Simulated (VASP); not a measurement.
# PtS2 (P-3m1) in VASP: single point with PBE+D3(BJ)

Aim: the single point of PtS2 with PBE+D3(BJ).

All numbers are computed with VASP 6.6.1; they aren't measurements. Logs are shortened: lines on timing, memory, paths and dates and some standing lists are left out, and cuts for length are marked.

### 1 The cell of the first run

The structure is trigonal, space group P-3m1 (No. 164). The conventional cell has a = 3.586 Å, b = 3.586 Å, c = 4.631 Å, α = 90.00°, β = 90.00°, γ = 120.00°. Pt (site symmetry -3m) has 6 S at 2.40 Å within 3.2 Å. Within 3.2 Å of S (site symmetry 3m) lie 3 Pt at 2.40 Å and 6 S at 3.04 to 3.18 Å.

### 2 Single point, PBE+D3(BJ)

INCAR reads:

```
SYSTEM = PtS2
PREC = Accurate ; ENCUT = 500
EDIFF = 1E-6 ; ISMEAR = -1
SIGMA = 0.15 ; LREAL = .FALSE.
LASPH = .TRUE. ; NELM = 120
ALGO = Normal ; ISIF = 2
LWAVE = .FALSE. ; LCHARG = .FALSE.
GGA = PE ; IVDW = 12
NBANDS = 18 ; GGA_COMPAT = .FALSE.
```

KPOINTS reads:

```
regular mesh
0
G
  21 21 14
  0 0 0
```

POSCAR reads:

```
PtS2
1.0
    3.5859642528      0.0000000000      0.0000000000
   -1.7929821264      3.1055361400      0.0000000000
    0.0000000000      0.0000000000      4.6307790220
Pt S
1 2
Direct
    0.0000000000      0.0000000000      0.0000000000
    0.3333333333      0.6666666667      0.2603357355
    0.6666666667      0.3333333333      0.7396642645
```

Potentials or basis: VASP PAW PBE potentials, release 64 (Pt, S).

Command:

```sh
$ cat potpaw_PBE.64/Pt/POTCAR potpaw_PBE.64/S/POTCAR > POTCAR
$ mpirun -np 1 vasp_std > vasp.out
```

OUTCAR:

```text
SYSTEM = PtS2
   PREC = Accurate
   ENCUT = 500
   EDIFF = 1E-6
   ISMEAR = -1
   LREAL = .FALSE.
   LASPH = .TRUE.
   NELM = 120
   ISIF = 2
   GGA = PE
   IVDW = 12
 IVDW          = 12

 ion  position               nearest neighbor table
   1  0.000  0.000  0.000-   2 2.40   3 2.40   3 2.40   2 2.40   3 2.40   2 2.40
   2  0.333  0.667  0.260-   1 2.40   1 2.40   1 2.40
   3  0.667  0.333  0.740-   1 2.40   1 2.40   1 2.40

  LATTYP: Found a hexagonal cell.
 ALAT       =     3.5859642528
 C/A-ratio  =     1.2913622935

  Lattice vectors:

 A1 = (   3.5859642528,   0.0000000000,   0.0000000000)
 A2 = (  -1.7929821264,   3.1055361400,   0.0000000000)
 A3 = (   0.0000000000,   0.0000000000,   4.6307790220)

Analysis of symmetry for initial positions (statically):
=====================================================================
 Subroutine PRICEL returns:
 Original cell was already a primitive cell.

 Routine SETGRP: Setting up the symmetry group for a
 hexagonal supercell.

 Subroutine GETGRP returns: Found 12 space group operations
 (whereof 12 operations were pure point group operations)
 out of a pool of 24 trial point group operations.

The static configuration has the point symmetry D_3d.

Analysis of symmetry for dynamics (positions and initial velocities):
=====================================================================
 Subroutine PRICEL returns:
 Original cell was already a primitive cell.

 Routine SETGRP: Setting up the symmetry group for a
 hexagonal supercell.

 Subroutine GETGRP returns: Found 12 space group operations
 (whereof 12 operations were pure point group operations)
 out of a pool of 24 trial point group operations.

The dynamic configuration has the point symmetry D_3d.

 Subroutine INISYM returns: Found 12 space group operations
 (whereof 12 operations are pure point group operations),
 and found     1 'primitive' translations

----------------------------------------------------------------------------------------

                                     Primitive cell

  volume of cell :      51.5699

  direct lattice vectors                    reciprocal lattice vectors
     3.585964253  0.000000000  0.000000000     0.278865022  0.161002795  0.000000000
    -1.792982126  3.105536140  0.000000000     0.000000000  0.322005591  0.000000000
     0.000000000  0.000000000  4.630779022     0.000000000  0.000000000  0.215946387

  length of vectors
     3.585964253  3.585964253  4.630779022     0.322005591  0.322005591  0.215946387

  position of ions in fractional coordinates (direct lattice)
     0.000000000  0.000000000  0.000000000
     0.333333333  0.666666667  0.260335735
     0.666666667  0.333333333  0.739664264

  ion indices of the primitive-cell ions
   primitive index   ion index
                 1           1
                 2           2
                 3           3

----------------------------------------------------------------------------------------

 KPOINTS: regular mesh

Automatic generation of k-mesh.
 Grid dimensions read from file:
 generate k-points for:   21   21   14

 Generating k-lattice:

  Cartesian coordinates                     Fractional coordinates (reciprocal lattice)
     0.013279287  0.007666800  0.000000000     0.047619048  0.000000000  0.000000000
     0.000000000  0.015333600  0.000000000     0.000000000  0.047619048  0.000000000
     0.000000000  0.000000000  0.015424742     0.000000000  0.000000000  0.071428571

  Length of vectors
     0.015333600  0.015333600  0.015424742

  Shift w.r.t. Gamma in fractional coordinates (k-lattice)
     0.000000000  0.000000000  0.000000000

 Subroutine IBZKPT returns following result:
 ===========================================

 Found    606 irreducible k-points:

 Following reciprocal coordinates:
            Coordinates               Weight
  0.000000  0.000000  0.000000      1.000000
  0.047619  0.000000  0.000000      6.000000
  0.095238  0.000000  0.000000      6.000000
  0.142857  0.000000  0.000000      6.000000
  0.190476  0.000000  0.000000      6.000000
  0.238095  0.000000  0.000000      6.000000
[... 16 lines left out ...]
  0.142857  0.095238  0.000000     12.000000
  0.190476  0.095238  0.000000     12.000000
 [... further k-points ...]
   k-points           NKPTS =    606   k-points in BZ     NKDIM =    606   number of bands    NBANDS=     18
   number of dos      NEDOS =    301   number of ions     NIONS =      3
   total plane-waves  NPLWV =  28224
   dimension x,y,z NGX =    28 NGY =   28 NGZ =   36
   dimension x,y,z NGXF=    56 NGYF=   56 NGZF=   72
   ions per type =               1   2
   NGX,Y,Z   is equivalent  to a cutoff of  12.98, 12.98, 12.92 a.u.
   NGXF,Y,Z  is equivalent  to a cutoff of  25.96, 25.96, 25.85 a.u.
 SYSTEM =  PtS2
   PREC   = accura    normal or accurate (medium, high low for compatibility)
   ISTART =      0    job   : 0-new  1-cont  2-samecut
   ICHARG =      2    charge: 1-file 2-atom 10-const
   ISPIN  =      1    spin polarized calculation?
   LNONCOLLINEAR =      F non collinear calculations
   LSORBIT =      F    spin-orbit coupling
   LASPH  =      T    aspherical Exc in radial PAW
   ENCUT  =  500.0 eV  36.75 Ry    6.06 a.u.   6.54  6.54  8.44*2*pi/ulx,y,z
   NELM   =    120;   NELMIN=  2; NELMDL= -5     # of ELM steps
   EDIFF  = 0.1E-05   stopping-criterion for ELM
   LREAL  =      F    real-space projection
   EDIFFG = 0.1E-04   stopping-criterion for IOM
   NSW    =      0    number of steps for IOM
   IBRION =     -1    ionic relax: 0-MD 1-quasi-New 2-CG
   NFREE  =      0    steps in history (QN), initial steepest desc. (CG)
   ISIF   =      2    stress and relaxation
   ISYM   =      2    0-nonsym 1-usesym 2-fastsym
   POTIM  = 0.5000    time-step for ionic-motion
   TEBEG  =    0.0;   TEEND  =   0.0 temperature during run
   PSTRESS=    0.0 pullay stress
   NELECT =      22.0000    total number of electrons
   NUPDOWN=      -1.0000    fix difference up-down
   EMIN   =  10.00;   EMAX   =-10.00  energy-range for DOS
   EFERMI =   0.00;   METHOD = LEGACY
   ISMEAR =    -1;   SIGMA  =   0.15  broadening in eV -4-tet -1-fermi 0-gaus
   EFERMI_NEDOS =   21; number of points for ismear=-14 and -15
   IALGO  =     38    algorithm
   IMIX   =      4    mixing-type and parameters
     AMIX     =   0.40;   BMIX     =  1.00
     AMIX_MAG =   1.60;   BMIX_MAG =  1.00
  volume/ion in A,a.u.               =      17.19       116.00
  Fermi-wavevector in a.u.,A,eV,Ry     =   1.232396  2.328890 20.664519  1.518799
  Thomas-Fermi vector in A             =   2.367168
   LORBIT       =      0    0 simple, 1 ext, 2 COOP (PROOUT), +10 PAW based schemes
   GGA     = PE    functional components
   LHFCALC =     F    Hartree Fock is set to
   AEXX    =    0.0000 exact exchange contribution
   IVDW    =    12    specifies the selected vdW correction
   LEPSILON=     F    determine dielectric tensor
   LRPA    =     F    only Hartree local field effects (RPA)
 non-spin polarized calculation
  energy-cutoff  :      500.00
  volume of cell :       51.57
 maximum number of plane-waves:      1337
 NGX is ok and might be reduce to    28

 number of electron      21.9999997 magnetization

 Free energy of the ion-electron system (eV)
  ---------------------------------------------------
  ext. energy  EPLUGINS =         0.00000000
  ---------------------------------------------------
  free energy    TOTEN  =       -15.31730177 eV

  energy without entropy =      -15.28722439  energy(sigma->0) =      -15.30226308

 E-fermi :   7.8888     XC(G=0): -11.0814

 val. band max:        7.8495218838   @ k =   0.0000   0.0952   0.0714
 cond. band min:       7.9009262764   @ k =   0.0476   0.0000   0.0714
 fundamental gap:      0.0514043926
 Fermi energy:         7.8887566305

 k-point     1 :       0.0000    0.0000    0.0000
  band No.  band energies     occupation
      1      -7.9495      2.00000
      2      -4.4711      2.00000
      3       0.3868      2.00000
      4       0.9637      2.00000
      5       0.9637      2.00000
      6       3.8179      2.00000
[... 10 lines left out ...]
     17      15.4079      0.00000
     18      20.3611      0.00000

 k-point     2 :       0.0476    0.0000    0.0000
  band No.  band energies     occupation
      1      -7.9211      2.00000
      2      -4.4931      2.00000
      3       0.4189      2.00000
      4       0.9829      2.00000
      5       0.9968      2.00000
      6       3.7775      2.00000
[... 10 lines left out ...]
     17      15.4929      0.00000
     18      19.7243      0.00000

 k-point     3 :       0.0952    0.0000    0.0000
  band No.  band energies     occupation
      1      -7.8365      2.00000
      2      -4.5564      2.00000
      3       0.5137      2.00000
      4       1.0392      2.00000
      5       1.0935      2.00000
      6       3.6488      2.00000
[... 10 lines left out ...]
     17      15.7362      0.00000
     18      18.7695      0.00000

 k-point     4 :       0.1429    0.0000    0.0000
  band No.  band energies     occupation
      1      -7.6986      2.00000
      2      -4.6536      2.00000
      3       0.6661      2.00000
      4       1.1285      2.00000
      5       1.2466      2.00000
      6       3.4099      2.00000
[... 375 lines left out ...]
      4       1.1923      2.00000
      5       1.3221      2.00000
      6       3.4080      2.00000
[... 10 lines left out ...]
     17      16.4034      0.00000
     18      17.4823      0.00000

 k-point    23 :       0.1429    0.0952    0.0000
  band No.  band energies     occupation
      1      -7.4339      2.00000
      2      -4.8213      2.00000
      3       0.9365      2.00000
      4       1.3208      2.00000
      5       1.4969      2.00000
      6       3.0514      2.00000
[... 10 lines left out ...]
     17      16.8129      0.00000
     18      16.9073      0.00000

 k-point    24 :       0.1905    0.0952    0.0000
  band No.  band energies     occupation
      1      -7.2094      2.00000
      2      -4.9496      2.00000
      3       1.1402      2.00000
      4       1.4649      2.00000
      5       1.6900      2.00000
      6       2.6146      2.00000
[... 10 lines left out ...]
     17      16.4250      0.00000
     18      17.0594      0.00000

 [... further k-points ...]

------------------------ aborting loop because EDIFF is reached ----------------------------------------

 Edisp (eV)   -1.36217

 E8    (eV) :    -0.5470

  FORCE on cell =-STRESS in cart. coord.  units (eV):
  Direction    XX          YY          ZZ          XY          YZ          ZX
  --------------------------------------------------------------------------------------
  -------------------------------------------------------------------------------------
  Total      -0.16616    -0.16616    -0.08958     0.00000     0.00000     0.00000
  in kB      -5.16225    -5.16225    -2.78305     0.00000     0.00000     0.00000
  external pressure =       -4.37 kB  Pullay stress =        0.00 kB

 VOLUME and BASIS-vectors are now :
 -----------------------------------------------------------------------------
  energy-cutoff  :      500.00
  volume of cell :       51.57
      direct lattice vectors                 reciprocal lattice vectors
     3.585964253  0.000000000  0.000000000     0.278865022  0.161002795  0.000000000
    -1.792982126  3.105536140  0.000000000     0.000000000  0.322005591  0.000000000
     0.000000000  0.000000000  4.630779022     0.000000000  0.000000000  0.215946387

 POSITION                                       TOTAL-FORCE (eV/Angst)
 -----------------------------------------------------------------------------------
      0.00000      0.00000      0.00000        -0.000000      0.000000     -0.000000
     -0.00000      2.07036      1.20556        -0.000000      0.000000     -0.040172
      1.79298      1.03518      3.42522         0.000000     -0.000000      0.040172
 -----------------------------------------------------------------------------------
    total drift:                               -0.000000     -0.000000      0.000000

  FREE ENERGIE OF THE ION-ELECTRON SYSTEM (eV)
  ---------------------------------------------------
  free  energy   TOTEN  =       -16.6794746915 eV

  energy  without entropy=      -16.6493973144  energy(sigma->0) =      -16.66443600
```

Wall time 11 min (1 thread of AMD EPYC 9755, shared host); peak memory 0.54 GiB.

What came out:

```
Free energy                : -16.6795 eV
Pressure                   : -0.4 GPa
Largest force              : 0.040 eV/Å
Band gap on the k mesh     : zero (bands 11 and 12 overlap by 0.08 eV)
Dispersion energy per atom : -0.454 eV
```

Forces on the atoms (eV/Å):
```
Pt   0.000  0.000  0.000
S    0.000  0.000 -0.040
S    0.000  0.000  0.040
```

Caveat: spin-orbit coupling is left out, which moves the levels of the heavy elements.

The gap in the log of VASP goes by the Fermi energy; the results here count the filled bands.